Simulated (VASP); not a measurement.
# LiSi8O16 (a cell with a defect) in VASP: notebook, part 2 of 2

VASP 6.6.1. The steps go on from the part before.

## 5. Single point, PBE

INCAR reads:

```
PREC = Accurate
ENCUT = 520
EDIFF = 1E-7
ISMEAR = -1
SIGMA = 0.01
LREAL = Auto
LASPH = True
NELM = 60
ALGO = Normal
ISIF = 2
LWAVE = False
LCHARG = True
GGA = PE
LELF = True
LVHAR = True
NELECT = 130.0
NBANDS = 84
```

KPOINTS reads:

```
regular mesh
0
Gamma
  1 1 1
```

POSCAR reads:

```
LiSi8O16
1.0
    0.0000000000      5.0813926900      7.0944098900
    5.0813926900      0.0000000000      7.0944098900
    5.0813926900      5.0813926900      0.0000000000
Si O Li
8 16 1
Direct
    0.2509167226      0.2522246317      0.4551782830
    0.7460817979      0.7534293898      0.9560739944
    0.0792486845      0.6681828965      0.1253056697
    0.5769365397      0.1685095343      0.6278918161
    0.4198071868      0.8354963745      0.3723439509
    0.9138867577      0.3379724015      0.8744243519
   -0.0013458153      0.0004592017      0.2899838107
    0.4941369605      0.5024522005      0.7919596667
    0.0665869926      0.2480947123      0.6554038520
    0.5638970495      0.7583819202      0.1547242464
    0.5056985132      0.3152400977      0.7730953917
    1.0084582311      0.8162203822      0.2710836970
    0.3894440392      0.2817200286      0.5138612710
    0.8887480448      0.7806735397      1.0135593716
    0.1784208160      0.9162864423      0.4054010181
    0.6944088753      0.3879373831      0.8889991569
    0.0173685633      0.1463568230      0.0658790867
    0.5190713389      0.6420649822      0.5633758042
    0.3988753286      0.0313577771      0.3829855198
    0.8933778560      0.5346956775      0.8772961597
    0.2771299778      0.6479875586      0.9420216166
    0.7903743965      0.1383472452      0.4601772510
    0.1352789857      0.4431595404      0.2694689103
    0.6363261799      0.9419313741      0.7656794187
   -0.0296043071      0.1072758835      0.6143591531
```

Command:

```sh
> cat potpaw_PBE.64/Si/POTCAR potpaw_PBE.64/O/POTCAR potpaw_PBE.64/Li_sv/POTCAR > POTCAR
> mpirun -np 1 vasp_gam > vasp.out
```

Run time: 63 s. Hardware: 1 thread of Intel Xeon Platinum 8488C (Sapphire Rapids), shared host; peak memory 0.52 GiB.

The run converged. Its results:

```yaml
Free_energy: -196.0212 eV
Largest_force: 0.027 eV/Å
```

Forces in eV/Å, atoms in the order of the input:
```
Si  -0.009 -0.007  0.006
Si  -0.018 -0.009  0.004
Si   0.018 -0.021  0.003
Si   0.013 -0.010 -0.004
Si  -0.009  0.009 -0.008
Si  -0.019  0.019 -0.005
Si   0.000  0.018  0.002
Si   0.020  0.014  0.000
O    0.000 -0.007  0.012
O   -0.001  0.006  0.010
O   -0.007 -0.005  0.018
O   -0.009 -0.005  0.002
O   -0.008  0.008 -0.011
O   -0.007  0.001 -0.012
O   -0.002 -0.001  0.013
O    0.000 -0.009  0.005
O    0.010 -0.004 -0.005
O    0.005  0.003 -0.003
O    0.004 -0.008 -0.012
O    0.008 -0.003 -0.002
O   -0.007  0.005 -0.013
O    0.001  0.001 -0.009
O    0.005  0.001  0.006
O    0.007  0.003  0.005
Li   0.006 -0.001 -0.002
```

Levels at points of the mesh, in eV from the Fermi level:
```tsv
k point	band 61	band 62	band 63	band 64	band 65	band 66	band 67	band 68	band 69	band 70
(0.00, 0.00, 0.00)	-0.91	-0.89	-0.59	-0.55	-0.35	5.07	7.69	8.23	8.27	8.40
```

Caveat: the k points lie up to 0.98 Å⁻¹ apart, too coarse for converged energies, forces and pressures; the cell carries a net charge on a neutralising background, which shifts energy and pressure; the cell is charged against a uniform background, so pressure and absolute levels hang on convention; the cutoff is under 1.25 times the usual one of these potentials, so pressure, stress and relaxed cells hold a basis-set (Pulay) error.

## 6. Single point, PBE

INCAR reads:

```
SYSTEM = LiSi8O16
PREC = Accurate
ENCUT = 520
EDIFF = 1E-7
ISMEAR = -1
SIGMA = 0.01
LREAL = Auto
LASPH = .TRUE.
NELM = 100
ALGO = Normal
ISIF = 2
LWAVE = .FALSE.
LCHARG = .FALSE.
GGA = PE
NBANDS = 84
NELECT = 130.0
```

KPOINTS reads:

```
Automatic mesh
0
G
  1 1 1
  0 0 0
```

POSCAR reads:

```
LiSi8O16
1.0
    0.0000000000      5.0813926900      7.0944098900
    5.0813926900      0.0000000000      7.0944098900
    5.0813926900      5.0813926900      0.0000000000
Si O Li
8 16 1
Direct
    0.2536853227      0.2473354887      0.4676696726
    0.7485673132      0.7503841380      0.9663267191
    0.0873226342      0.6588984162      0.1287612363
    0.5911811782      0.1575240817      0.6284753960
    0.4095893544      0.8421884732      0.3733424603
    0.9044867984      0.3448402264      0.8748124118
    0.0005048267     -0.0023152663      0.2818400121
    0.4893648775      0.5050279063      0.7875653650
    0.0362622930      0.2884716927      0.6388782067
    0.5415514952      0.7881020132      0.1439580123
    0.5395842236      0.2925767442      0.7758327119
    1.0339816571      0.7930992702      0.2795298952
    0.3814431693      0.2720251349      0.5504269476
    0.8761763021      0.7707839358      1.0558971665
    0.1668419705      0.9403909244      0.3943238701
    0.6705628347      0.4290983240      0.8887598713
    0.0147571494      0.1321751559      0.0469340087
    0.5247791606      0.6216238703      0.5426162034
    0.4009508414      0.0150747401      0.4207284215
    0.8986875381      0.5188753256      0.9135544125
    0.2622313673      0.6545987991      0.9201352331
    0.7772603931      0.1555798435      0.4286161006
    0.1724532793      0.4212521966      0.2584681499
    0.6781149517      0.9208104242      0.7525682180
   -0.1325731099      0.2953536678      0.4963283071
```

Potentials or basis: VASP PAW PBE potentials, release 64 (Si, O, Li_sv).

Command:

```sh
> cat potpaw_PBE.64/Si/POTCAR potpaw_PBE.64/O/POTCAR potpaw_PBE.64/Li_sv/POTCAR > POTCAR
> mpirun -np 1 vasp_gam > vasp.out
```

OUTCAR:

```text
SYSTEM = LiSi8O16
   PREC = Accurate
   ENCUT = 520
   EDIFF = 1E-7
   ISMEAR = -1
   LREAL = Auto
   LASPH = .TRUE.
   NELM = 100
   ISIF = 2
   GGA = PE
   NELECT = 130.0

 ion  position               nearest neighbor table
   1  0.254  0.247  0.468-  13 1.62  19 1.62  23 1.63   9 1.67   4 3.10   5 3.11   3 3.12   6 3.14

   2  0.749  0.750  0.966-  14 1.62  24 1.62  10 1.63  20 1.63   4 3.10   5 3.10   6 3.10   3 3.11

   3  0.087  0.659  0.129-  14 1.62  23 1.63  21 1.63  12 1.63   8 3.09   7 3.09   2 3.11   1 3.12

   4  0.591  0.158  0.628-  24 1.61  13 1.62  11 1.63  22 1.66   2 3.10   1 3.10   8 3.12   7 3.14

   5  0.410  0.842  0.373-  10 1.62  19 1.63  15 1.64  18 1.65   2 3.10   1 3.11   8 3.13   7 3.13

   6  0.904  0.345  0.875-  20 1.62  16 1.62  17 1.62   9 1.67   2 3.10   7 3.13   1 3.14
   7  0.001  0.998  0.282-  12 1.61  17 1.62  15 1.64  22 1.66   3 3.09   6 3.13   5 3.13   4 3.14

   8  0.489  0.505  0.788-  21 1.61  16 1.62  11 1.63  18 1.65  25 2.85   3 3.09   4 3.12   5 3.13

   9  0.036  0.288  0.639-   6 1.67   1 1.67  25 2.07
  10  0.542  0.788  0.144-   5 1.62   2 1.63
  11  0.540  0.293  0.776-   4 1.63   8 1.63
  12  0.034  0.793  0.280-   7 1.61   3 1.63
  13  0.381  0.272  0.550-   1 1.62   4 1.62
[... 230 lines left out ...]
      3     -18.6213      2.00000
      4     -18.5449      2.00000
      5     -18.4898      2.00000
      6     -18.4639      2.00000
[... 69 lines left out ...]
     76       9.1852      0.00000
     77       9.3073      0.00000
 [bands above 77 left out]

------------------------ aborting loop because EDIFF is reached ----------------------------------------

  FORCE on cell =-STRESS in cart. coord.  units (eV):
  Direction    XX          YY          ZZ          XY          YZ          ZX
  --------------------------------------------------------------------------------------
  -------------------------------------------------------------------------------------
  Total      -10.2712524     -7.6923618     -5.8168549      0.3993916      0.5656163     -0.0272589
  in kB      -44.9181844    -33.6401942    -25.4382380      1.7466173      2.4735501     -0.1192086
  external PRESSURE =     -34.6655389 kB  Pullay stress =       0.0000000 kB

 VOLUME and BASIS-vectors are now :
 -----------------------------------------------------------------------------
  energy-cutoff  :      520.00
  volume of cell :      366.36
      direct lattice vectors                 reciprocal lattice vectors
     0.000000000  5.081392690  7.094409890    -0.098398221  0.098398221  0.070478025
     5.081392690  0.000000000  7.094409890     0.098398221 -0.098398221  0.070478025
     5.081392690  5.081392690  0.000000000     0.098398221  0.098398221 -0.070478025

 POSITION                                       TOTAL-FORCE (eV/Angst)
 -----------------------------------------------------------------------------------
      3.63322      3.66549      3.55445        -0.000131     -0.002652      0.029955
      8.72328      8.71405     10.63418        -0.024493     -0.025999     -0.009703
      4.00241      1.09801      5.29400         0.024236     -0.010552      0.006599
      3.99397      6.19755      5.31162         0.006151     -0.005916      0.007172
      6.17659      3.97838      8.88063        -0.016240      0.005628     -0.003576
      6.19753      9.04132      8.86324        -0.028356      0.004143     -0.002520
[... 17 lines left out ...]
      8.50309      7.26986     11.34343         0.013864      0.007030      0.000531
      4.02285      6.92978      8.24924        -0.007566     -0.013649     -0.002510
 -----------------------------------------------------------------------------------
    total drift:                                0.006398      0.002845      0.009412

  FREE ENERGIE OF THE ION-ELECTRON SYSTEM (eV)
  ---------------------------------------------------
  free  energy   TOTEN  =      -195.9553475591 eV

  energy  without entropy=     -195.9553475591  energy(sigma->0) =     -195.95534756
```

OSZICAR:

```text
N       E                     dE             d eps       ncg     rms          rms(c)
DAV:   1     0.124883717805E+04    0.12488E+04   -0.75172E+04   168   0.150E+03
DAV:   2    -0.110922934145E+03   -0.13598E+04   -0.13214E+04   212   0.370E+02
DAV:   3    -0.217480895279E+03   -0.10656E+03   -0.10602E+03   216   0.113E+02
DAV:   4    -0.220037581114E+03   -0.25567E+01   -0.25468E+01   248   0.168E+01
DAV:   5    -0.220310620511E+03   -0.27304E+00   -0.27295E+00   288   0.251E+00    0.401E+01
DAV:   6    -0.195866677042E+03    0.24444E+02   -0.10435E+02   192   0.333E+01    0.186E+01
DAV:   7    -0.195929951212E+03   -0.63274E-01   -0.31951E+00   224   0.535E+00    0.703E+00
DAV:   8    -0.195923606864E+03    0.63443E-02   -0.22079E-01   240   0.196E+00    0.268E+00
DAV:   9    -0.195949825887E+03   -0.26219E-01   -0.90550E-02   192   0.124E+00    0.522E-01
DAV:  10    -0.195954146293E+03   -0.43204E-02   -0.51399E-03   264   0.266E-01    0.209E-01
DAV:  11    -0.195955251268E+03   -0.11050E-02   -0.10593E-03   192   0.147E-01    0.362E-02
DAV:  12    -0.195955329871E+03   -0.78604E-04   -0.16590E-04   224   0.657E-02    0.229E-02
DAV:  13    -0.195955342622E+03   -0.12751E-04   -0.21968E-05   192   0.239E-02    0.216E-02
DAV:  14    -0.195955346916E+03   -0.42939E-05   -0.10137E-05   208   0.139E-02    0.559E-03
DAV:  15    -0.195955347434E+03   -0.51835E-06   -0.82188E-07   192   0.526E-03    0.138E-03
DAV:  16    -0.195955347549E+03   -0.11415E-06   -0.30483E-07   160   0.241E-03    0.717E-04
DAV:  17    -0.195955347559E+03   -0.10526E-07   -0.31807E-08   128   0.956E-04
   1 F= -.19595535E+03 E0= -.19595535E+03  d E =-.241372E-13
```

stdout:

```text
POSCAR found type information on POSCAR SiO Li
 POSCAR found :  3 types and      25 ions
 scaLAPACK will be used
 LDA part: xc-table for (Slater+PW92), standard interpolation
 POSCAR, INCAR and KPOINTS ok, starting setup
 FFT: planning ... GRIDC
 FFT: planning ... GRID_SOFT
 FFT: planning ... GRID
 WAVECAR not read
 entering main loop
 the old and the new charge density differ
 old charge density:   131.00000 new  130.00000
    0.401E+01
```

It took 60 s on 1 thread of Intel Xeon Platinum 8488C (Sapphire Rapids), shared host; peak memory 0.52 GiB.

What came out:

- Free energy: -195.9553 eV
- Largest force: 0.037 eV/Å

Forces on the atoms (eV/Å):
```
Si   0.000 -0.003  0.030
Si  -0.024 -0.026 -0.010
Si   0.024 -0.011  0.007
Si   0.006 -0.006  0.007
Si  -0.016  0.006 -0.004
Si  -0.028  0.004 -0.003
Si   0.036  0.003  0.011
Si  -0.012  0.016  0.019
O    0.008  0.000 -0.002
O    0.004  0.028  0.016
O   -0.011 -0.013  0.016
O   -0.009  0.016 -0.002
O    0.000  0.006 -0.016
O   -0.006 -0.004  0.005
O   -0.010 -0.003  0.006
O    0.036 -0.004 -0.002
O   -0.019  0.007  0.005
O    0.014 -0.001 -0.019
O    0.000 -0.009 -0.010
O    0.016 -0.003  0.001
O   -0.006  0.016 -0.019
O   -0.006  0.001 -0.012
O   -0.003 -0.014 -0.021
O    0.014  0.007  0.001
Li  -0.008 -0.014 -0.003
```

Caveat: the k points lie up to 0.98 Å⁻¹ apart, too coarse for converged energies, forces and pressures; the cell carries a net charge on a neutralising background, which shifts energy and pressure; the cell is charged against a uniform background, so pressure and absolute levels hang on convention; the cutoff is under 1.25 times the usual one of these potentials, so pressure, stress and relaxed cells hold a basis-set (Pulay) error.
